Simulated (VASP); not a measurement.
A run of VASP 6.6.1 is set up as follows.

File INCAR:

```
SYSTEM = ZnO
  ALGO = Normal
  EDIFF = 1E-8
  ENCUT = 520
  GGA = PS
  IBRION = 8
  ISIF = 2
  ISMEAR = 0
  LASPH = .TRUE.
  LCHARG = .TRUE.
  LEPSILON = .TRUE.
  LREAL = .FALSE.
  LWAVE = .FALSE.
  NELM = 80
  NSW = 1
  PREC = Accurate
  SIGMA = 0.01
```

File KPOINTS:

```
k-points
0
G
  9 9 4
  0 0 0
```

The input POSCAR:

```
ZnO
1.0
    2.9776189452      0.0000000000      0.0000000000
   -1.4888094726      2.5786936493      0.0000000000
    0.0000000000      0.0000000000      5.1192258110
Zn O
2 2
Direct
    0.0000000000      0.0000000000      0.0000000000
    0.0000000000      0.0000000000      0.5000000000
    0.3333333333      0.6666666667      0.2500000000
    0.6666666667      0.3333333333      0.7500000000
```

Potentials or basis: VASP PAW PBE potentials, release 64 (Zn, O).

Launch:

```console
$ cat potpaw_PBE.64/Zn/POTCAR potpaw_PBE.64/O/POTCAR > POTCAR
$ mpirun -np 1 vasp_std > vasp.out
```

Q: Predict the electronic dielectric tensor (diagonal).

A: 5.71, 5.71, 5.74.

Q: Predict the Born charges (mean of the diagonal).

A: Zn +2.38; O -2.38 e.

Q: Predict the highest phonon frequency at Γ, LO-TO splitting left out.

A: 495 cm⁻¹.

Born effective charge tensors (e):
atom 1, Zn
```
2.35 0.00 0.00
0.00 2.35 0.00
0.00 0.00 2.44
```
atom 2, Zn
```
2.35 0.00 0.00
0.00 2.35 0.00
0.00 0.00 2.44
```
atom 3, O
```
-2.35  0.00  0.00
 0.00 -2.35  0.00
 0.00  0.00 -2.44
```
atom 4, O
```
-2.35  0.00  0.00
 0.00 -2.35  0.00
 0.00  0.00 -2.44
```

Caveat: the cell stands under pressure or tension, which shifts response properties.

The PBEsol phonon run behind this needed 5.1 min (wall time) on one MPI rank of Intel Xeon 6975P-C (Granite Rapids). The host was shared, so the time is rough.
